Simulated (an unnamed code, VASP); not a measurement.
Two plane-wave programs on ReMo7S16

```
Re Mo S
1.0
     6.33800    0.00000    0.00000
    -3.16900    5.48887    0.00000
     0.00000    0.00000   12.32400
Re Mo S
1 7 16
Direct
  0.16667 0.33333 0.25000
  0.16483 0.83242 0.25000
  0.66758 0.33517 0.25000
  0.66758 0.83242 0.25000
  0.33333 0.16667 0.75000
  0.33333 0.66666 0.75000
  0.83334 0.16667 0.75000
  0.83333 0.66667 0.75000
  0.16667 0.33333 0.62410
  0.16672 0.83336 0.62408
  0.66664 0.33328 0.62408
  0.66664 0.83336 0.62408
  0.33216 0.16784 0.12506
  0.33216 0.66432 0.12506
  0.83568 0.16784 0.12506
  0.83333 0.66667 0.12351
  0.16667 0.33333 0.87590
  0.16672 0.83336 0.87592
  0.66664 0.33328 0.87592
  0.66664 0.83336 0.87592
  0.33216 0.16784 0.37494
  0.33216 0.66432 0.37494
  0.83568 0.16784 0.37494
  0.83333 0.66667 0.37649
```

Alike in both runs: task single point; functional PBEsol; k mesh 3 × 3 × 2; occupations gaussian, width 0.05 eV; collinear spin; Hubbard terms Re d U = 2.0 eV.

|  | VASP | unnamed code |
| --- | --- | --- |
| version | VASP 6.6.1 | unnamed code |
| potentials or method | VASP PAW PBE potentials, release 64 (Re, Mo_sv, S) | scalar-relativistic, plane waves, PAW |
| plane-wave cutoff (eV) | 520 | 420 |
| valence electrons in the cell | 201 | 209 |

VASP gave:

```
gap on the k mesh at the Fermi level (eV)                     : none
pressure (GPa)                                                : -1.6
traceless stress, the component that is largest in VASP (GPa) : 1.81
rms of the force components (eV/Å)                            : 0.019
```

**Question.** What did the unnamed code give for the same quantities?

**Answer.** gap on the k mesh at the Fermi level (eV): none; pressure (GPa): -1.7; traceless stress, the component that is largest in VASP (GPa): 1.79; rms of the force components (eV/Å): 0.002.

VASP's potentials were made for PBE, not for PBEsol. The programs project onto different local orbitals, so the same U acts differently, and such runs can settle in different states. Atom by atom the forces differ by 0.019 eV/Å (rms over components). A gap of «none» marks a metal or a gap that the smearing closes. VASP's potentials hold 201 valence electrons a cell and the unnamed code's 209, so a difference there can come from the potentials and not from the codes. The unnamed code's warnings: filled band counts differ across k points, seeded moment not kept, specified occupation not kept, symmetry narrowed by occupation matrices.

The k mesh is coarse, so the values compare programs but aren't converged. Neither program's run includes spin-orbit coupling.

How long it took:

- unnamed code: 24 s of wall time on 8 threads of an Intel Xeon 6975P-C (Granite Rapids), started by `dft run input.yaml --threads 8 --pin off --max-ram 16384MiB --backend cpu --events-out ev --progress --plain --runs-dir out`.

Each run was timed once on a shared host, so it is rough. A time includes anything else that the run computed. The unnamed code was a development build.
